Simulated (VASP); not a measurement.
A run of VASP 6.6.1 is set up as follows.

File INCAR:

```
SYSTEM = Mg3ZrN2
ALGO = Normal
EDIFF = 1E-6
ENCUT = 600
GGA = PE
GGA_COMPAT = .False.
ISIF = 2
ISMEAR = 0
LASPH = .True.
LCHARG = .False.
LREAL = .False.
LWAVE = .False.
NBANDS = 23
NELM = 120
PREC = Accurate
SIGMA = 0.2
```

File KPOINTS:

```
k-points
0
Gamma
  4 4 4
  0 0 0
```

Contents of POSCAR:

```
Mg3ZrN2
1.0
    6.1654938178     -0.0000000036      0.0000000000
   -3.0827469058      5.3394742748      0.0000000000
    0.0000000000      0.0000000000      2.7569093852
Mg Zr N
3 1 2
Direct
    0.5000000000      0.0000000000      0.5000000000
    0.0000000000      0.5000000000      0.5000000000
    0.5000000000      0.5000000000      0.5000000000
    0.0000000000      0.0000000000      0.5000000000
    0.3333333333      0.6666666667      0.9998710249
    0.6666666667      0.3333333333      0.0001289751
```

Potentials or basis: VASP PAW PBE potentials, release 64 (Mg, Zr_sv, N).

The run is started by

```sh
$ cat potpaw_PBE.64/Mg/POTCAR potpaw_PBE.64/Zr_sv/POTCAR potpaw_PBE.64/N/POTCAR > POTCAR
$ mpirun -np 1 vasp_std > vasp.out
```

Question: What does it give for the pressure?

Answer: -0.3 GPa.

Question: Predict the band gap on the k mesh.

Answer: Zero (bands 14 and 15 overlap by 0.61 eV).

Stress tensor (GPa, compression positive):
```
-0.20  0.00  0.00
 0.00 -0.20  0.00
 0.00  0.00 -0.37
```

Caveat: the k points lie up to 0.57 Å⁻¹ apart, too coarse for converged energies and pressures of a metal.

Timing: the PBE single point behind this (6 atoms in its input) needed 63 s on one MPI rank of Intel Xeon 8481C. The host was shared with other jobs.
